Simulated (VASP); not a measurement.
# CdO (Fm-3m) in VASP: a series of runs

CdO is run at these levels: PBE; tasks: single point.

Program: VASP 6.6.1. These are calculated values, not measurements. Logs are shortened: lines on timing, memory, paths and dates and some standing lists are left out, and cuts for length are marked.

## Step 1: The cell of the first run

Symmetry: Fm-3m, No. 225, cubic system. Conventional cell: a = 4.768 Å, b = 4.768 Å, c = 4.768 Å, α = 90.00°, β = 90.00°, γ = 90.00°. Within 3.1 Å of Cd (site symmetry m-3m) lie 6 O at 2.38 Å. O (site symmetry m-3m) has 6 Cd at 2.38 Å within 3.1 Å.

## Step 2: Single point, PBE

Contents of INCAR:

```
SYSTEM = CdO
PREC = Accurate
ENCUT = 700
EDIFF = 1E-6
ISMEAR = 0
SIGMA = 0.1
LREAL = .False.
LASPH = .True.
NELM = 120
ALGO = Normal
ISIF = 2
LWAVE = .False.
LCHARG = .False.
GGA = PE
NBANDS = 20
GGA_COMPAT = .False.
```

Contents of KPOINTS:

```
Automatic mesh
0
Gamma
  16 16 16
  0 0 0
```

Contents of POSCAR:

```
CdO
1.0
    0.0000000000      2.3838668582      2.3838668582
    2.3838668582      0.0000000000      2.3838668582
    2.3838668582      2.3838668582      0.0000000000
Cd O
1 1
Direct
    0.0000000000      0.0000000000      0.0000000000
    0.5000000000      0.5000000000      0.5000000000
```

Potentials or basis: VASP PAW PBE potentials, release 64 (Cd_sv_GW, O).

Command:

```sh
> cat potpaw_PBE.64/Cd_sv_GW/POTCAR potpaw_PBE.64/O/POTCAR > POTCAR
> mpirun -np 1 vasp_std > vasp.out
```

OUTCAR:

```text
SYSTEM = CdO
   PREC = Accurate
   ENCUT = 700
   EDIFF = 1E-6
   ISMEAR = 0
   LREAL = .False.
   LASPH = .True.
   NELM = 120
   ISIF = 2
   GGA = PE

 ion  position               nearest neighbor table
   1  0.000  0.000  0.000-
   2  0.500  0.500  0.500-

  LATTYP: Found a face centered cubic cell.
 ALAT       =     4.7677337164

  Lattice vectors:

 A1 = (   0.0000000000,   2.3838668582,   2.3838668582)
 A2 = (   2.3838668582,   0.0000000000,   2.3838668582)
 A3 = (   2.3838668582,   2.3838668582,   0.0000000000)

Analysis of symmetry for initial positions (statically):
=====================================================================
 Subroutine PRICEL returns:
 Original cell was already a primitive cell.

 Routine SETGRP: Setting up the symmetry group for a
 face centered cubic supercell.

 Subroutine GETGRP returns: Found 48 space group operations
 (whereof 48 operations were pure point group operations)
 out of a pool of 48 trial point group operations.

The static configuration has the point symmetry O_h .

Analysis of symmetry for dynamics (positions and initial velocities):
=====================================================================
 Subroutine PRICEL returns:
 Original cell was already a primitive cell.

 Routine SETGRP: Setting up the symmetry group for a
 face centered cubic supercell.

 Subroutine GETGRP returns: Found 48 space group operations
 (whereof 48 operations were pure point group operations)
 out of a pool of 48 trial point group operations.

The dynamic configuration has the point symmetry O_h .

 Subroutine INISYM returns: Found 48 space group operations
 (whereof 48 operations are pure point group operations),
 and found     1 'primitive' translations

----------------------------------------------------------------------------------------

                                     Primitive cell

  volume of cell :      27.0942

  direct lattice vectors                    reciprocal lattice vectors
     0.000000000  2.383866858  2.383866858    -0.209743257  0.209743257  0.209743257
     2.383866858  0.000000000  2.383866858     0.209743257 -0.209743257  0.209743257
     2.383866858  2.383866858  0.000000000     0.209743257  0.209743257 -0.209743257

  length of vectors
[... 77 lines left out ...]
   LNONCOLLINEAR =      F non collinear calculations
   LSORBIT =      F    spin-orbit coupling
   LASPH  =      T    aspherical Exc in radial PAW
   ENCUT  =  700.0 eV  51.45 Ry    7.17 a.u.   7.27  7.27  7.27*2*pi/ulx,y,z
   NELM   =    120;   NELMIN=  2; NELMDL= -5     # of ELM steps
   EDIFF  = 0.1E-05   stopping-criterion for ELM
   LREAL  =      F    real-space projection
   EDIFFG = 0.1E-04   stopping-criterion for IOM
   NSW    =      0    number of steps for IOM
   IBRION =     -1    ionic relax: 0-MD 1-quasi-New 2-CG
   NFREE  =      0    steps in history (QN), initial steepest desc. (CG)
   ISIF   =      2    stress and relaxation
   ISYM   =      2    0-nonsym 1-usesym 2-fastsym
   POTIM  = 0.5000    time-step for ionic-motion
   TEBEG  =    0.0;   TEEND  =   0.0 temperature during run
   PSTRESS=    0.0 pullay stress
   NELECT =      26.0000    total number of electrons
   NUPDOWN=      -1.0000    fix difference up-down
   EMIN   =  10.00;   EMAX   =-10.00  energy-range for DOS
   EFERMI =   0.00;   METHOD = LEGACY
   ISMEAR =     0;   SIGMA  =   0.10  broadening in eV -4-tet -1-fermi 0-gaus
   EFERMI_NEDOS =   21; number of points for ismear=-14 and -15
   IALGO  =     38    algorithm
   IMIX   =      4    mixing-type and parameters
     AMIX     =   0.40;   BMIX     =  1.00
     AMIX_MAG =   1.60;   BMIX_MAG =  1.00
  volume/ion in A,a.u.               =      13.55        91.42
  Fermi-wavevector in a.u.,A,eV,Ry     =   1.614757  3.051449 35.476395  2.607441
  Thomas-Fermi vector in A             =   2.709615
   LORBIT       =      0    0 simple, 1 ext, 2 COOP (PROOUT), +10 PAW based schemes
   GGA     = PE    functional components
   LHFCALC =     F    Hartree Fock is set to
   AEXX    =    0.0000 exact exchange contribution
   IVDW    =     0    specifies the selected vdW correction
   LEPSILON=     F    determine dielectric tensor
   LRPA    =     F    only Hartree local field effects (RPA)
 non-spin polarized calculation
 Gauss-broadening in eV      SIGMA  =   0.10
  energy-cutoff  :      700.00
  volume of cell :       27.09
 maximum number of plane-waves:      1158
 NGX is ok and might be reduce to    30

 number of electron      25.9999997 magnetization

 Free energy of the ion-electron system (eV)
  ---------------------------------------------------
  ext. energy  EPLUGINS =         0.00000000
  ---------------------------------------------------
  free energy    TOTEN  =        -7.83385054 eV

  energy without entropy =       -7.83328458  energy(sigma->0) =       -7.83356756

 E-fermi :   4.5475     XC(G=0): -11.6600

 val. band max:        4.5257757975   @ k =   0.0625   0.0000   0.0000
 cond. band min:       4.6937739357   @ k =   0.0625   0.0625   0.0000
 fundamental gap:      0.1679981382
 Fermi energy:         4.5475184385

 k-point     1 :       0.0000    0.0000    0.0000
  band No.  band energies     occupation
      1     -95.9625      2.00000
      2     -57.0397      2.00000
      3     -57.0397      2.00000
      4     -57.0397      2.00000
      5     -12.5859      2.00000
      6      -2.1702      2.00000
[... 541 lines left out ...]
     19      21.2835      0.00000
     20      23.1589      0.00000

 [... further k-points ...]

------------------------ aborting loop because EDIFF is reached ----------------------------------------

  FORCE on cell =-STRESS in cart. coord.  units (eV):
  Direction    XX          YY          ZZ          XY          YZ          ZX
  --------------------------------------------------------------------------------------
  -------------------------------------------------------------------------------------
  Total       -0.0333456     -0.0333456     -0.0333456     -0.0000000      0.0000000     -0.0000000
  in kB       -1.9718440     -1.9718440     -1.9718440     -0.0000000      0.0000000     -0.0000000
  external PRESSURE =      -1.9718440 kB  Pullay stress =       0.0000000 kB

 VOLUME and BASIS-vectors are now :
 -----------------------------------------------------------------------------
  energy-cutoff  :      700.00
  volume of cell :       27.09
      direct lattice vectors                 reciprocal lattice vectors
     0.000000000  2.383866858  2.383866858    -0.209743257  0.209743257  0.209743257
     2.383866858  0.000000000  2.383866858     0.209743257 -0.209743257  0.209743257
     2.383866858  2.383866858  0.000000000     0.209743257  0.209743257 -0.209743257

 POSITION                                       TOTAL-FORCE (eV/Angst)
 -----------------------------------------------------------------------------------
      0.00000      0.00000      0.00000         0.000000      0.000000      0.000000
      2.38387      2.38387      2.38387        -0.000000     -0.000000     -0.000000
 -----------------------------------------------------------------------------------
    total drift:                               -0.000000      0.000000      0.000000

  FREE ENERGIE OF THE ION-ELECTRON SYSTEM (eV)
  ---------------------------------------------------
  free  energy   TOTEN  =        -7.8338505412 eV

  energy  without entropy=       -7.8332845834  energy(sigma->0) =       -7.83356756
```

stdout:

```text
POSCAR found type information on POSCAR CdO
 POSCAR found :  2 types and       2 ions
 scaLAPACK will be used
 LDA part: xc-table for (Slater+PW92), standard interpolation
 POSCAR, INCAR and KPOINTS ok, starting setup
 FFT: planning ... GRIDC
 FFT: planning ... GRID_SOFT
 FFT: planning ... GRID
 WAVECAR not read
 entering main loop
```

Wall time 2.1 min (1 thread of AMD EPYC 7R13 (Zen 3), shared host); peak memory 0.26 GiB.

Results:

* Free energy: -7.8339 eV
* Pressure: -0.2 GPa
* Band gap on the k mesh: zero (bands 13 and 14 overlap by 0.49 eV)

Levels at points of the mesh, in eV from the Fermi level:
```tsv
k point	band 11	band 12	band 13	band 14	band 15	band 16
(0.00, 0.00, 0.00)	-1.28	-1.28	-1.28	-0.58	14.40	16.65
(0.50, 0.00, 0.00)	-3.78	-0.09	-0.09	4.33	6.93	11.59
(0.50, 0.50, 0.00)	-4.09	-2.19	-2.19	3.64	8.26	10.99
```

Caveat: semilocal functionals underestimate gaps, and a narrow one can read as zero.

## Step 3: Single point, PBE

This run uses another cell than the first one, of 12.13 Å³/atom.

Contents of INCAR:

```
SYSTEM = CdO
ALGO     = Normal         ! electronic algorithm
EDIFF    = 1E-6           ! SCF threshold, eV
ENCUT    = 700            ! plane-wave cutoff, eV
GGA      = PE             ! functional
GGA_COMPAT= .False.      
ISIF     = 2              ! what is computed and relaxed
ISMEAR   = 0              ! smearing method
LASPH    = .True.         ! aspherical terms in the spheres
LCHARG   = .False.        ! write CHGCAR
LREAL    = .False.        ! projectors in reciprocal space
LWAVE    = .False.        ! write WAVECAR
NBANDS   = 20             ! bands
NELM     = 120            ! most SCF steps
PREC     = Accurate       ! precision mode
SIGMA    = 0.1            ! smearing width, eV
```

Contents of KPOINTS:

```
k-points
0
Gamma
  16 16 16
  0 0 0
```

Contents of POSCAR:

```
CdO
1.0
    0.0000000000      2.2979297605      2.2979297605
    2.2979297605      0.0000000000      2.2979297605
    2.2979297605      2.2979297605      0.0000000000
Cd O
1 1
Direct
    0.0000000000      0.0000000000      0.0000000000
    0.5000000000      0.5000000000      0.5000000000
```

Potentials or basis: VASP PAW PBE potentials, release 64 (Cd_sv_GW, O).

Command:

```sh
> cat potpaw_PBE.64/Cd_sv_GW/POTCAR potpaw_PBE.64/O/POTCAR > POTCAR
> mpirun -np 1 vasp_std > vasp.out
```

Wall time 1.7 min (1 thread of Intel Xeon Platinum 8259CL at 2.50GHz (Skylake/Cascade Lake), shared host); peak memory 0.27 GiB.

It converged, with:

* Free energy: -7.6889 eV
* Pressure: 17.8 GPa
* Band gap on the k mesh: zero (bands 13 and 14 overlap by 0.28 eV)

Levels at points of the mesh, in eV from the Fermi level:
```
           k point  band 10  band 11  band 12  band 13  band 14  band 15  band 16  band 17
(0.00, 0.00, 0.00)    -6.62    -1.76    -1.76    -1.76    -0.39    14.42    17.38    17.38
(0.50, 0.00, 0.00)    -6.33    -4.08    -0.11    -0.11     4.34     7.68    12.08    12.08
(0.50, 0.50, 0.00)    -5.75    -4.94    -2.79    -2.79     4.08     8.68    11.36    13.76
```

Caveat: the cell stands under pressure; semilocal functionals underestimate gaps, and a narrow one can read as zero.

## Step 4: Single point, PBE

This run uses another cell than the first one, of 8.82 Å³/atom.

Contents of INCAR:

```
SYSTEM = CdO
ALGO = Normal
EDIFF = 1E-6
ENCUT = 700
GGA = PE
GGA_COMPAT = .FALSE.
ISIF = 2
ISMEAR = 0
LASPH = .TRUE.
LCHARG = .TRUE.
LELF = .TRUE.
LREAL = .FALSE.
LVHAR = .TRUE.
LWAVE = .FALSE.
NBANDS = 20
NELM = 120
PREC = Accurate
SIGMA = 0.1
```

Contents of KPOINTS:

```
k-points
0
G
  16 16 16
  0 0 0
```

Contents of POSCAR:

```
CdO
1.0
    0.0000000000      2.0661656551      2.0661656551
    2.0661656551      0.0000000000      2.0661656551
    2.0661656551      2.0661656551      0.0000000000
Cd O
1 1
Direct
    0.0000000000      0.0000000000      0.0000000000
    0.5000000000      0.5000000000      0.5000000000
```

Command:

```sh
> cat potpaw_PBE.64/Cd_sv_GW/POTCAR potpaw_PBE.64/O/POTCAR > POTCAR
> mpirun -np 1 vasp_std > vasp.out
```

Run time: 90 s. Hardware: 1 thread of Intel Xeon Platinum 8488C (Sapphire Rapids), shared host; peak memory 0.24 GiB.

Results (log left out):

```yaml
Free_energy: -4.8806 eV
Pressure: 150.1 GPa
Band_gap_on_the_k_mesh: 0.48 eV (least direct gap 4.07 eV)
```

Levels at points of the mesh, in eV from the valence-band top:
| k point | band 11 | band 12 | band 13 | band 14 | band 15 | band 16 |
| --- | --- | --- | --- | --- | --- | --- |
| (0.00, 0.00, 0.00) | -3.63 | -3.63 | -3.63 | 0.48 | 13.77 | 19.74 |
| (0.50, 0.00, 0.00) | -4.89 | 0.00 | 0.00 | 4.07 | 10.10 | 13.25 |
| (0.50, 0.50, 0.00) | -5.54 | -5.04 | -5.04 | 5.53 | 9.84 | 12.64 |

Caveat: the cell stands under pressure; semilocal functionals underestimate gaps, and a narrow one can read as zero.

## Step 5: Overview

| cell | gap on the mesh (eV) | pressure (GPa) |
| --- | --- | --- |
| a = 3.371 Å, angles 60.0°, 2 atoms | none | -0.2 |
| a = 3.250 Å, angles 60.0°, 2 atoms | none | 17.8 |
| a = 2.922 Å, angles 60.0°, 2 atoms | 0.48 | 150.1 |

Alike in all rows: task single point; level PBE; potentials or basis VASP PAW PBE potentials, release 64 (Cd_sv_GW, O); no spin polarisation; k mesh 16 × 16 × 16; cutoff (eV) 700; smearing gaussian 0.1 eV.

Caveats: semilocal functionals underestimate gaps, and a narrow one can read as zero; the cell stands under pressure (at least some runs).

Absolute energies hang on the potentials; compare differences alone.

The gap in the log of VASP goes by the Fermi energy; the results here count the filled bands.